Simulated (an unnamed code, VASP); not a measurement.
**MoS2: VASP beside the unnamed code**

INCAR

```
  ALGO = Normal
  DIPOL = 0.5 0.5 0.400
  EDIFF = 1E-6
  ENCUT = 520
  GGA = PS
  IDIPOL = 3
  ISIF = 2
  ISMEAR = 0
  IVDW = 12
  LASPH = True
  LCHARG = True
  LDIPOL = True
  LELF = True
  LREAL = False
  LVACPOTAV = True
  LVHAR = True
  LWAVE = False
  NBANDS = 64
  NELM = 100
  PREC = Accurate
  SIGMA = 0.04
```

The input KPOINTS:

```
k-points
0
Gamma
  6 6 1
```

POSCAR

```
MoS2
1.0
    6.0943568046      0.0000000000      0.0000000000
   -3.0471784023      5.2778678125      0.0000000000
    0.0000000000      0.0000000000     22.7200000000
S Mo
8 4
Direct
    0.3333333333      0.1666666667      0.3301569874
    0.3334460560      0.6655465502      0.3301631609
    0.8323258650      0.1643259659      0.3301590948
    0.8346475504      0.6656543286      0.3301574671
    0.3332503117      0.1681323288      0.4698711902
    0.3334445011      0.6655430488      0.4704868898
    0.8308290826      0.1628170257      0.4698809835
    0.8361836431      0.6656708776      0.4698576393
    0.1655229066      0.3325559609      0.4001254206
    0.1683533380      0.8334472257      0.4001224469
    0.6667528307      0.3321991062      0.4000589562
    0.6664305749      0.8306391432      0.4001281005
```

Input for the unnamed code:

```yaml
crystal:
  lattice:
    - [6.0943568046, 0.0, 0.0]
    - [-3.0471784023, 5.2778678125, 0.0]
    - [0.0, 0.0, 22.72]
  atoms:
    - { symbol: S, position: [0.3333333333, 0.1666666667, 0.3301569874] }
    - { symbol: S, position: [0.333446056, 0.6655465502, 0.3301631609] }
    - { symbol: S, position: [0.832325865, 0.1643259659, 0.3301590948] }
    - { symbol: S, position: [0.8346475504, 0.6656543286, 0.3301574671] }
    - { symbol: Mo, position: [0.1655229066, 0.3325559609, 0.4001254206] }
    - { symbol: Mo, position: [0.168353338, 0.8334472257, 0.4001224469] }
    - { symbol: Mo, position: [0.6667528307, 0.3321991062, 0.4000589562] }
    - { symbol: Mo, position: [0.6664305749, 0.8306391432, 0.4001281005] }
    - { symbol: S, position: [0.3332503117, 0.1681323288, 0.4698711902] }
    - { symbol: S, position: [0.3334445011, 0.6655430488, 0.4704868898] }
    - { symbol: S, position: [0.8308290826, 0.1628170257, 0.4698809835] }
    - { symbol: S, position: [0.8361836431, 0.6656708776, 0.4698576393] }
basis:
  ecutwfc: 420
kpoints:
  mp_grid: { grid: [6, 6, 1] }
hamiltonian:
  xc: pbesol
  dispersion: d3bj
  pseudopotentials: { kind: paw, paw: { folder: soft_1 } }
scf:
  occupations: { method: gaussian, width: 0.04 }
  n_extra_bands: 10
  max_iter: 160
output:
  forces: true
  eigenvalues: true
  write_density: true
  write_potential: true
  elf: true
  volumetric_format: npy
efield:
  axis: 3
  dipole_correction: true
```

Alike in both runs: task single point; functional PBEsol; dispersion D3(BJ); k mesh 6 × 6 × 1; occupations gaussian, width 0.04 eV; no spin polarisation.

```csv
,VASP,unnamed code
version,VASP 6.6.1,unnamed code
potentials or method,"VASP PAW PBE potentials, release 64 (S, Mo_sv), cutoff 520 eV","scalar-relativistic, plane waves, PAW"
valence electrons in the cell,104,104
```

|  | VASP | unnamed code | unnamed code less VASP |
| --- | --- | --- | --- |
| gap on the k mesh at the Fermi level (eV) | 1.78 | 1.78 | -0.003 |
| least direct gap on the mesh (eV) | 1.78 | 1.78 | -0.003 |
| rms of the force components (eV/Å) | 0.045 | 0.045 | +0.0001 |

VASP's potentials were made for PBE, not for PBEsol, and the unnamed code warns of the same on its side.

How long it took:

|  | VASP | unnamed code |
| --- | --- | --- |
| wall time | not given | 31 s |
| run on | 1 core | 4 threads |
| processor | Intel Xeon Platinum 8124M (Skylake/Cascade Lake) | Intel Xeon Platinum 8259CL (Skylake/Cascade Lake) |
| launch command | `mpirun -np 1 vasp_std > vasp.out` | `dft run input.yaml --threads 4 --pin off --max-ram 10240MiB --backend cpu --events-out ev --progress --plain --runs-dir out` |

Each time is that of a single run on a host shared with other jobs, which can slow it. A time includes anything else that the run computed. The unnamed code was a development build.
